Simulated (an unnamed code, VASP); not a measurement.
# Si4Ni2Ge8H in VASP and in the unnamed code

```
Ge Si Ni H
1.0
     4.01337    0.00000    0.00000
    -2.00669    3.47568    0.00000
     0.00000    0.00000   30.84434
Ge Si Ni H
8 4 2 1
Direct
  0.00000 0.00000 0.24605
  0.66667 0.33333 0.27140
  0.66667 0.33333 0.35071
  0.33333 0.66667 0.37723
  0.33333 0.66667 0.45684
  0.00000 0.00000 0.48342
  0.00000 0.00000 0.56319
  0.66667 0.33333 0.58976
  0.66667 0.33333 0.66739
  0.00000 0.00000 0.70568
  0.33333 0.66667 0.76369
  0.66667 0.33333 0.80238
  0.33333 0.66667 0.68917
  0.00000 0.00000 0.78029
  0.00000 0.00000 0.19567
```

Alike in both runs: functional PBEsol; k mesh 12 × 12 × 1; occupations methfessel-paxton of order 1, width 0.1 eV; no spin polarisation.

The unnamed code relaxed the structure, and its values are those at the end. VASP's run is a single point on that final structure, the one shown.

|  | VASP | unnamed code |
| --- | --- | --- |
| version | VASP 6.6.1 | unnamed code |
| potentials or method | VASP PAW PBE potentials, release 64 (Ge_d, Si, Ni, H) | scalar-relativistic, plane waves, PAW |
| plane-wave cutoff (eV) | 520 | 420 |
| valence electrons in the cell | 149 | 165 |

The unnamed code gave:

| Property | Result |
| --- | --- |
| gap on the k mesh at the Fermi level (eV) | none |
| rms of the force components (eV/Å) | 0.005 |

Task: What did VASP give for the same quantities?

Result: gap on the k mesh at the Fermi level (eV): none; rms of the force components (eV/Å): 0.009.

VASP's potentials were made for PBE, not for PBEsol, and the unnamed code warns of the same on its side. A gap of «none» marks a metal or a gap that the smearing closes. With one functional, cell and mesh, what is left measures potentials, basis and numerics. VASP's potentials hold 149 valence electrons a cell and the unnamed code's 165, so a difference there can come from the potentials and not from the codes. The unnamed code's warnings: vacuum density over bound.

How long it took:

- unnamed code: 10 s of wall time on 1 NVIDIA H100 GPU, with 2 threads of an AMD EPYC 7R13 (Zen 3).

Each run was timed once on a host shared with other jobs, which can slow it. The unnamed code's time covers its whole relaxation, of 2 steps. The unnamed code was a development build. These times show the scale of the cost.
